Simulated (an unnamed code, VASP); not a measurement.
Two plane-wave programs on BSe

```
CELL_PARAMETERS angstrom
0.00000 2.57638 2.57638
2.57638 0.00000 2.57638
2.57638 2.57638 0.00000
ATOMIC_POSITIONS crystal
B 0.50000 0.50000 0.50000
Se 0.00000 0.00000 0.00000
```

Alike in both runs: task single point; functional r2SCAN; k mesh 6 × 6 × 6; no spin polarisation.

|  | VASP | unnamed code |
| --- | --- | --- |
| version | VASP 6.6.1 | unnamed code |
| potentials or method | VASP PAW PBE potentials, release 64 (B, Se), cutoff 550 eV | PAW plane waves |
| occupations | fermi-dirac, width 0.1 eV | fermi-dirac |
| valence electrons in the cell | 9 | 19 |

|  | VASP | unnamed code | unnamed code less VASP |
| --- | --- | --- | --- |
| gap on the k mesh at the Fermi level (eV) | none | none | - |
| pressure (GPa) | -17.4 | -17.4 | +0.05 |

VASP's potentials were made for PBE, not for r2SCAN. A gap of «none» marks a metal or a gap that the smearing closes. VASP's potentials hold 9 valence electrons a cell and the unnamed code's 19, so a difference there can come from the potentials and not from the codes.
